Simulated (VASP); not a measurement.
# SiN (P4/nmm) in VASP: notebook

SiN is run at these levels: PBE; tasks: single point.

All numbers are computed with VASP 6.6.1; they aren't measurements. Logs are shortened: lines on timing, memory, paths and dates and some standing lists are left out, and cuts for length are marked.

## 1. The cell of the first run

It takes space group P4/nmm (No. 129, tetragonal). Conventional cell: a = 3.308 Å, b = 3.308 Å, c = 4.179 Å, α = 90.00°, β = 90.00°, γ = 90.00°. Si (site symmetry 4mm) has 4 N at 1.92 Å within 2.6 Å. N (site symmetry -4m2) has 4 Si at 1.92 Å and 4 N at 2.34 Å within 2.6 Å.

## 2. Single point, PBE

Contents of INCAR:

```
PREC = Accurate ; ENCUT = 600
EDIFF = 1E-6 ; ISMEAR = 0
SIGMA = 0.1 ; LREAL = F
LASPH = T ; NELM = 120
ALGO = Normal ; ISIF = 2
LWAVE = F ; LCHARG = F
GGA = PE ; NBANDS = 17
GGA_COMPAT = F
```

Contents of KPOINTS:

```
regular mesh
0
Gamma
  6 6 4
```

Contents of POSCAR:

```
SiN
1.0
    3.3075065491      0.0000000000      0.0000000000
    0.0000000000      3.3075065491      0.0000000000
    0.0000000000      0.0000000000      4.1793221340
Si N
2 2
Direct
    0.0000000000      0.5000000000      0.2351000000
    0.5000000000      0.0000000000      0.7649000000
    0.0000000000      0.0000000000      0.0000000000
    0.5000000000      0.5000000000      0.0000000000
```

Potentials or basis: VASP PAW PBE potentials, release 64 (Si, N).

The run is started by

```bash
cat potpaw_PBE.64/Si/POTCAR potpaw_PBE.64/N/POTCAR > POTCAR
mpirun -np 1 vasp_std > vasp.out
```

OUTCAR:

```text
PREC = Accurate
   ENCUT = 600
   EDIFF = 1E-6
   ISMEAR = 0
   LREAL = F
   LASPH = T
   NELM = 120
   ISIF = 2
   GGA = PE

 ion  position               nearest neighbor table
   1  0.000  0.500  0.235-   3 1.92   4 1.92   3 1.92   4 1.92   2 3.05   2 3.05   2 3.05   2 3.05

   2  0.500  0.000  0.765-   3 1.92   4 1.92   4 1.92   3 1.92   1 3.05   1 3.05   1 3.05   1 3.05

   3  0.000  0.000  0.000-   1 1.92   2 1.92   1 1.92   2 1.92
   4  0.500  0.500  0.000-   1 1.92   2 1.92   2 1.92   1 1.92

  LATTYP: Found a simple tetragonal cell.
 ALAT       =     3.3075065491
 C/A-ratio  =     1.2635869565

  Lattice vectors:

 A1 = (   3.3075065491,   0.0000000000,   0.0000000000)
 A2 = (   0.0000000000,   3.3075065491,   0.0000000000)
 A3 = (   0.0000000000,   0.0000000000,   4.1793221340)

Analysis of symmetry for initial positions (statically):
=====================================================================
 Subroutine PRICEL returns:
 Original cell was already a primitive cell.

 Routine SETGRP: Setting up the symmetry group for a
 simple tetragonal supercell.

 Subroutine GETGRP returns: Found 16 space group operations
 (whereof  8 operations were pure point group operations)
 out of a pool of 16 trial point group operations.

The static configuration has the point symmetry D_2d.
 The point group associated with its full space group is D_4h.

Analysis of symmetry for dynamics (positions and initial velocities):
=====================================================================
 Subroutine PRICEL returns:
 Original cell was already a primitive cell.

 Routine SETGRP: Setting up the symmetry group for a
 simple tetragonal supercell.

 Subroutine GETGRP returns: Found 16 space group operations
 (whereof  8 operations were pure point group operations)
 out of a pool of 16 trial point group operations.

The dynamic configuration has the point symmetry D_2d.
 The point group associated with its full space group is D_4h.

 Subroutine INISYM returns: Found 16 space group operations
 (whereof  8 operations are pure point group operations),
 and found     1 'primitive' translations

----------------------------------------------------------------------------------------

                                     Primitive cell

  volume of cell :      45.7201

[... 92 lines left out ...]
   EDIFF  = 0.1E-05   stopping-criterion for ELM
   LREAL  =      F    real-space projection
   EDIFFG = 0.1E-04   stopping-criterion for IOM
   NSW    =      0    number of steps for IOM
   IBRION =     -1    ionic relax: 0-MD 1-quasi-New 2-CG
   NFREE  =      0    steps in history (QN), initial steepest desc. (CG)
   ISIF   =      2    stress and relaxation
   ISYM   =      2    0-nonsym 1-usesym 2-fastsym
   POTIM  = 0.5000    time-step for ionic-motion
   TEBEG  =    0.0;   TEEND  =   0.0 temperature during run
   PSTRESS=    0.0 pullay stress
   NELECT =      18.0000    total number of electrons
   NUPDOWN=      -1.0000    fix difference up-down
   EMIN   =  10.00;   EMAX   =-10.00  energy-range for DOS
   EFERMI =   0.00;   METHOD = LEGACY
   ISMEAR =     0;   SIGMA  =   0.10  broadening in eV -4-tet -1-fermi 0-gaus
   EFERMI_NEDOS =   21; number of points for ismear=-14 and -15
   IALGO  =     38    algorithm
   IMIX   =      4    mixing-type and parameters
     AMIX     =   0.40;   BMIX     =  1.00
     AMIX_MAG =   1.60;   BMIX_MAG =  1.00
  volume/ion in A,a.u.               =      11.43        77.13
  Fermi-wavevector in a.u.,A,eV,Ry     =   1.199858  2.267403 19.587758  1.439660
  Thomas-Fermi vector in A             =   2.335710
   LORBIT       =      0    0 simple, 1 ext, 2 COOP (PROOUT), +10 PAW based schemes
   GGA     = PE    functional components
   LHFCALC =     F    Hartree Fock is set to
   AEXX    =    0.0000 exact exchange contribution
   IVDW    =     0    specifies the selected vdW correction
   LEPSILON=     F    determine dielectric tensor
   LRPA    =     F    only Hartree local field effects (RPA)
 non-spin polarized calculation
 Gauss-broadening in eV      SIGMA  =   0.10
  energy-cutoff  :      600.00
  volume of cell :       45.72
 maximum number of plane-waves:      1556
 NGX is ok and might be reduce to    28

 number of electron      18.0000002 magnetization

 Free energy of the ion-electron system (eV)
  ---------------------------------------------------
  ext. energy  EPLUGINS =         0.00000000
  ---------------------------------------------------
  free energy    TOTEN  =       -25.98696533 eV

  energy without entropy =      -25.97756648  energy(sigma->0) =      -25.98226590

 E-fermi :   7.3777     XC(G=0): -10.9674

 val. band max:        7.3291217899   @ k =   0.3333   0.1667   0.5000
 cond. band min:       7.4254968571   @ k =   0.3333   0.0000   0.5000
 fundamental gap:      0.0963750673
 Fermi energy:         7.3777151544

 k-point     1 :       0.0000    0.0000    0.0000
  band No.  band energies     occupation
      1     -11.3802      2.00000
      2      -4.8297      2.00000
      3      -0.5495      2.00000
      4       0.4995      2.00000
      5       0.4995      2.00000
      6       1.7287      2.00000
[... 457 lines left out ...]
      4       0.0295      2.00000
      5       3.0299      2.00000
      6       3.0299      2.00000
[... 9 lines left out ...]
     16      17.1759      0.00000
     17      19.2858      0.00000

 [... further k-points ...]

------------------------ aborting loop because EDIFF is reached ----------------------------------------

  FORCE on cell =-STRESS in cart. coord.  units (eV):
  Direction    XX          YY          ZZ          XY          YZ          ZX
  --------------------------------------------------------------------------------------
  -------------------------------------------------------------------------------------
  Total        2.1825775      2.1825775     -3.1849062      0.0000000     -0.0000000      0.0000000
  in kB       76.4844200     76.4844200   -111.6091884      0.0000000     -0.0000000      0.0000000
  external PRESSURE =      13.7865505 kB  Pullay stress =       0.0000000 kB

 VOLUME and BASIS-vectors are now :
 -----------------------------------------------------------------------------
  energy-cutoff  :      600.00
  volume of cell :       45.72
      direct lattice vectors                 reciprocal lattice vectors
     3.307506549  0.000000000  0.000000000     0.302342561  0.000000000  0.000000000
     0.000000000  3.307506549  0.000000000     0.000000000  0.302342561  0.000000000
     0.000000000  0.000000000  4.179322134     0.000000000  0.000000000  0.239273252

 POSITION                                       TOTAL-FORCE (eV/Angst)
 -----------------------------------------------------------------------------------
      0.00000      1.65375      0.98256         0.000000     -0.000000     -1.983331
      1.65375      0.00000      3.19676        -0.000000      0.000000      1.983331
      0.00000      0.00000      0.00000         0.000000     -0.000000     -0.000000
      1.65375      1.65375      0.00000         0.000000      0.000000     -0.000000
 -----------------------------------------------------------------------------------
    total drift:                                0.000000      0.000000     -0.000000

  FREE ENERGIE OF THE ION-ELECTRON SYSTEM (eV)
  ---------------------------------------------------
  free  energy   TOTEN  =       -25.9869653273 eV

  energy  without entropy=      -25.9775664751  energy(sigma->0) =      -25.98226590
```

Run time: 19 s. Hardware: 1 thread of Intel Xeon (Emerald Rapids), shared host; peak memory 0.17 GiB.

What came out:

```yaml
Free_energy: -25.9870 eV
Pressure: 1.4 GPa
Largest_force: 1.983 eV/Å
Band_gap_on_the_k_mesh: zero (bands 9 and 10 overlap by 3.18 eV)
```

Forces on the atoms (eV/Å):
```
Si   0.000  0.000 -1.983
Si   0.000  0.000  1.983
N    0.000  0.000  0.000
N    0.000  0.000  0.000
```

Caveat: the k points lie up to 0.38 Å⁻¹ apart, too coarse for converged energies and pressures of a metal; forces of over 1 eV/Å act on the atoms, so gaps and moduli don't describe the material at rest.

## 3. Single point, PBE, collinear spin, ferromagnetic start

Contents of INCAR:

```
  PREC = Accurate
  ENCUT = 600
  EDIFF = 1E-6
  ISMEAR = 0
  SIGMA = 0.1
  LREAL = F
  LASPH = T
  NELM = 200
  ALGO = Normal
  ISIF = 2
  LWAVE = F
  LCHARG = F
  ISPIN = 2
  MAGMOM = 0 0 1 1
  LORBIT = 11
  GGA = PE
  NBANDS = 21
  GGA_COMPAT = F
```

Contents of KPOINTS:

```
Automatic mesh
0
Gamma
  6 6 4
```

POSCAR is that of step 2.

Potentials or basis: VASP PAW PBE potentials, release 64 (Si, N).

The run is started by

```bash
cat potpaw_PBE.64/Si/POTCAR potpaw_PBE.64/N/POTCAR > POTCAR
mpirun -np 1 vasp_std > vasp.out
```

It took 44 s on 1 thread of Intel Xeon (Emerald Rapids), shared host; peak memory 0.21 GiB.

Results (log left out):

```
Free energy                                           : -25.9870 eV
Pressure                                              : 1.4 GPa
Largest force                                         : 1.984 eV/Å
Band gap on the k mesh                                : zero (filled and empty bands overlap)
Net moment                                            : 0.00 μB per cell
Valence electrons inside the program's atomic spheres : Si 1.51; N 3.77
```

Forces on the atoms (eV/Å):
```
Si   0.000  0.000 -1.984
Si   0.000  0.000  1.984
N    0.000  0.000  0.000
N    0.000  0.000  0.000
```

Stress tensor (GPa, compression positive):
```
  7.65   0.00   0.00
  0.00   7.65   0.00
  0.00   0.00 -11.13
```

Levels at points of the mesh, in eV from the Fermi level:
Spin up:
```csv
k point,band 5,band 6,band 7,band 8,band 9,band 10,band 11,band 12,band 13,band 14
"(0.00, 0.00, 0.00)",-6.88,-5.65,-1.96,-0.54,-0.54,1.80,5.49,6.16,6.16,7.21
"(0.50, 0.00, 0.00)",-4.43,-4.43,-4.06,-4.06,-2.12,-2.12,6.97,6.97,7.94,7.94
"(0.50, 0.50, 0.00)",-4.45,-4.45,-0.55,-0.55,1.04,1.04,1.41,1.41,4.95,4.95
"(0.00, 0.00, 0.50)",-6.77,-2.34,-0.62,-0.62,-0.56,1.45,2.68,3.82,3.82,7.78
"(0.50, 0.00, 0.50)",-4.35,-4.35,-4.13,-4.13,0.42,0.42,6.44,6.44,6.52,6.52
"(0.50, 0.50, 0.50)",-5.50,-5.50,-2.26,-2.26,1.05,1.05,4.83,4.83,8.41,8.41
```
Spin down:
```tsv
k point	band 5	band 6	band 7	band 8	band 9	band 10	band 11	band 12	band 13	band 14
(0.00, 0.00, 0.00)	-6.88	-5.65	-1.96	-0.54	-0.54	1.80	5.49	6.16	6.16	7.21
(0.50, 0.00, 0.00)	-4.43	-4.43	-4.06	-4.06	-2.12	-2.12	6.97	6.97	7.94	7.94
(0.50, 0.50, 0.00)	-4.45	-4.45	-0.55	-0.55	1.04	1.04	1.41	1.41	4.95	4.95
(0.00, 0.00, 0.50)	-6.77	-2.34	-0.62	-0.62	-0.56	1.45	2.68	3.82	3.82	7.78
(0.50, 0.00, 0.50)	-4.35	-4.35	-4.14	-4.14	0.42	0.42	6.44	6.44	6.52	6.52
(0.50, 0.50, 0.50)	-5.50	-5.50	-2.26	-2.26	1.05	1.05	4.83	4.83	8.41	8.41
```

Caveat: the k points lie up to 0.38 Å⁻¹ apart, too coarse for converged energies and pressures of a metal; forces of over 1 eV/Å act on the atoms, so gaps and moduli don't describe the material at rest.

## 4. Single point, PBE

Contents of INCAR:

```
SYSTEM = SiN
PREC     = Accurate       ! precision mode
ENCUT    = 600            ! plane-wave cutoff, eV
EDIFF    = 1E-6           ! SCF threshold, eV
ISMEAR   = 0              ! smearing method
SIGMA    = 0.1            ! smearing width, eV
LREAL    = .False.        ! projectors in reciprocal space
LASPH    = .True.         ! aspherical terms in the spheres
NELM     = 120            ! most SCF steps
ALGO     = Normal         ! electronic algorithm
ISIF     = 2              ! what is computed and relaxed
LWAVE    = .False.        ! write WAVECAR
LCHARG   = .False.        ! write CHGCAR
GGA      = PE             ! functional
NBANDS   = 28             ! bands
GGA_COMPAT= .False.
```

Contents of KPOINTS:

```
regular mesh
0
Gamma
  6 6 4
  0 0 0
```

Contents of POSCAR:

```
SiN
1.0
    0.0000000000      3.5125866999      0.0000000000
    0.0000000000      0.0000000000      4.0307182014
    7.0251733999      0.0000000000      0.0000000000
Si N
4 4
Direct
    0.5000000000      0.1622154164      0.0000000000
    0.5000000000      0.1622154164      0.5000000000
    0.0000000000      0.8377845836      0.2500000000
    0.0000000000      0.8377845836      0.7500000000
    0.0000000000      0.0000000000      0.5000000000
    0.0000000000      0.0000000000      0.0000000000
    0.5000000000      0.0000000000      0.2500000000
    0.5000000000      0.0000000000      0.7500000000
```

The run is started by

```bash
cat potpaw_PBE.64/Si/POTCAR potpaw_PBE.64/N/POTCAR > POTCAR
mpirun -np 1 vasp_std > vasp.out
```

Wall time 83 s (1 thread of Intel Xeon (Emerald Rapids), shared host); peak memory 0.28 GiB.

The run converged. Its results:

| Property | Result |
| --- | --- |
| Free energy | -54.4604 eV |
| Pressure | 0.0 GPa |
| Largest force | 0.030 eV/Å |
| Band gap on the k mesh | zero (bands 18 and 19 overlap by 1.53 eV) |

Forces in eV/Å, atoms in the order of the input:
```
Si   0.000  0.000  0.030
Si   0.000  0.000  0.030
Si   0.000  0.000 -0.030
Si   0.000  0.000 -0.030
N    0.000  0.000  0.002
N    0.000  0.000  0.002
N    0.000  0.000 -0.002
N    0.000  0.000 -0.002
```

Stress tensor (GPa, compression positive):
```
 0.05  0.00  0.00
 0.00 -0.03  0.00
 0.00  0.00  0.07
```

Levels at points of the mesh, in eV from the Fermi level:
```csv
k point,band 14,band 15,band 16,band 17,band 18,band 19,band 20,band 21,band 22,band 23
"(0.00, 0.00, 0.00)",-3.40,-2.57,-2.57,-2.16,-0.59,-0.41,-0.41,5.36,5.65,6.49
"(0.50, 0.00, 0.00)",-4.11,-1.25,-1.25,-0.41,-0.41,0.00,0.00,3.61,3.61,5.58
"(0.00, 0.50, 0.00)",-2.57,-2.57,-2.52,-0.04,1.12,1.12,1.17,1.52,4.48,4.48
"(0.50, 0.50, 0.00)",-4.96,-1.71,-1.71,-1.23,-1.23,1.12,1.12,6.39,6.39,6.91
"(0.00, 0.00, 0.50)",-3.91,-2.84,-2.84,-2.22,-2.22,1.05,1.05,3.53,3.53,6.24
"(0.50, 0.00, 0.50)",-2.79,-2.79,-2.79,-0.18,-0.18,-0.18,-0.18,4.55,4.55,4.55
"(0.00, 0.50, 0.50)",-3.87,-3.38,-3.38,0.83,0.83,1.44,1.44,2.15,2.15,5.08
"(0.50, 0.50, 0.50)",-2.74,-2.74,-2.74,-0.25,-0.25,-0.25,-0.25,6.70,6.70,6.70
```

## 5. Summary

| spin | cell | gap on the mesh (eV) | pressure (GPa) | largest force (eV/Å) |
| --- | --- | --- | --- | --- |
| off | a = 3.308, b = 3.308, c = 4.179 Å, 4 atoms, atomic positions A | none | 1.4 | 1.98 |
| collinear, ferromagnetic start | a = 3.308, b = 3.308, c = 4.179 Å, 4 atoms, atomic positions A | none | 1.4 | 1.98 |
| off | a = 3.513, b = 4.031, c = 7.025 Å, 8 atoms, atomic positions B | none | 0.0 | 0.03 |

Alike in all rows: task single point; level PBE; potentials or basis VASP PAW PBE potentials, release 64 (Si, N); k mesh 6 × 6 × 4; cutoff (eV) 600; smearing gaussian 0.1 eV.

Caveats: some runs use coarse meshes; forces of over 1 eV/Å act on the atoms, so gaps and moduli don't describe the material at rest (at least some runs).

Total energies depend on the potentials used, so only differences within one code and one set of settings carry meaning.

The gap in the log of VASP goes by the Fermi energy; the results here count the filled bands.